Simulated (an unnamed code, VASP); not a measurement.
## Two plane-wave programs on PbF2

Contents of INCAR:

```
SYSTEM = PbF2
PREC = Accurate
ENCUT = 520
EDIFF = 1E-6
ISMEAR = 0
SIGMA = 0.05
LREAL = .FALSE.
LASPH = .TRUE.
NELM = 100
ALGO = Normal
ISIF = 2
LWAVE = .FALSE.
LCHARG = .FALSE.
GGA = PE
IVDW = 12
NBANDS = 21
```

The input KPOINTS:

```
regular mesh
0
G
  8 8 8
  0 0 0
```

The input POSCAR:

```
PbF2
1.0
    0.0000000000      3.0589455000      2.9253022500
    3.0589455000      0.0000000000      2.9253022500
    3.0589455000      3.0589455000      0.0000000000
Pb F
1 2
Direct
    0.0000000000      0.0000000000      0.0000000000
    0.2500000000      0.2500000000      0.2500000000
    0.7500000000      0.7500000000      0.7500000000
```

Input for the unnamed code:

```yaml
crystal:
  lattice:
    - [0.0, 3.0589455, 2.92530225]
    - [3.0589455, 0.0, 2.92530225]
    - [3.0589455, 3.0589455, 0.0]
  atoms:
    - { symbol: Pb, position: [0.0, 0.0, 0.0] }
    - { symbol: F, position: [0.25, 0.25, 0.25] }
    - { symbol: F, position: [0.75, 0.75, 0.75] }
basis:
  ecutwfc: 420
kpoints:
  mp_grid: { grid: [8, 8, 8] }
hamiltonian:
  xc: pbe
  dispersion: d3bj
scf:
  occupations: { method: gaussian, width: 0.05 }
output:
  forces: true
  stress: true
  eigenvalues: true
```

Change from the starting cell: strain +0.030 along x and y, -0.015 along z, atoms carried along.

Alike in both runs: task single point; functional PBE; dispersion D3(BJ); k mesh 8 × 8 × 8; occupations gaussian, width 0.05 eV; no spin polarisation.

|  | VASP | unnamed code |
| --- | --- | --- |
| version | VASP 6.6.1 | unnamed code |
| potentials or method | VASP PAW PBE potentials, release 64 (Pb_d, F) | scalar-relativistic, plane waves, PAW |
| plane-wave cutoff (eV) | 520 | 420 |
| valence electrons in the cell | 28 | 28 |

VASP gave:

```
gap on the k mesh at the Fermi level (eV)                     : 4.26
least direct gap on the mesh (eV)                             : 4.51
pressure (GPa)                                                : -2.4
traceless stress, the component that is largest in VASP (GPa) : 1.59
```

Task: Which values does the unnamed code return?

Result: gap on the k mesh at the Fermi level (eV): 4.26; least direct gap on the mesh (eV): 4.51; pressure (GPa): -2.1; traceless stress, the component that is largest in VASP (GPa): 1.58.

Neither program's run includes spin-orbit coupling.

Run times:

- unnamed code: 3.2 s of wall time on 1 thread (processor not recorded), started by `dft run input.yaml --threads 1 --pin off --max-ram 1228MiB --backend cpu --events-out ev --progress --plain --runs-dir out`.

Each time is that of a single run on a shared host, so it is rough. A time includes anything else that the run computed. The unnamed code was a development build. These times show the scale of the cost.
